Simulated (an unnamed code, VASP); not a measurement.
**TaNbSb3 in VASP and in the unnamed code**

```xyz
5
Lattice="4.7927 0.0000 0.0000 0.0000 4.7927 0.0000 0.0000 0.0000 4.7927" Properties=species:S:1:pos:R:3 pbc="T T T"
Ta    2.3964    2.3964    2.3964
Nb    0.0000    0.0000    0.0000
Sb    0.0000    2.3964    2.3964
Sb    2.3964    0.0000    2.3964
Sb    2.3964    2.3964    0.0000
```

Alike in both runs: task relaxation of cell and atoms; functional PBE; k mesh 4 × 4 × 4; occupations gaussian, width 0.1 eV; no spin polarisation.

```csv
,VASP,unnamed code
version,VASP 6.6.1,unnamed code
potentials or method,"VASP PAW PBE potentials, release 64 (Ta_pv, Nb_sv, Sb), cutoff 600 eV","scalar-relativistic, plane waves, PAW"
valence electrons in the cell,39,71
```

The unnamed code gave:

| Property | Result |
| --- | --- |
| gap on the k mesh at the Fermi level, each at its own relaxed structure (eV) | none |
| relaxed volume (Å³/atom) | 29.38 |
| relaxed cell length with the largest relative difference (Å) | 5.276 |

Question: Estimate VASP's values.

Answer: gap on the k mesh at the Fermi level, each at its own relaxed structure (eV): none; relaxed volume (Å³/atom): 29.47; relaxed cell length with the largest relative difference (Å): 5.282.

A gap of «none» marks a metal or a gap that the smearing closes. VASP's potentials hold 39 valence electrons a cell and the unnamed code's 71, so a difference there can come from the potentials and not from the codes.

Neither program's run includes spin-orbit coupling. Noted on VASP's run: the volume moved by over 15 %.

How long it took:

|  | VASP | unnamed code |
| --- | --- | --- |
| wall time | not given | 45 s |
| run on | 1 core | 1 thread |
| processor | AMD EPYC 9R45 (Zen 5) | Intel Xeon at 2.5 GHz (Skylake/Cascade Lake) |
| launch command | `mpirun -np 1 vasp_std > vasp.out` | `dft run input.yaml --threads 1 --pin off --max-ram 2560MiB --backend cpu --events-out ev --progress --plain --runs-dir out` |

Each time is that of a single run on a shared host, so it is rough. The unnamed code's time covers its whole relaxation, of 6 steps. The unnamed code was a development build.
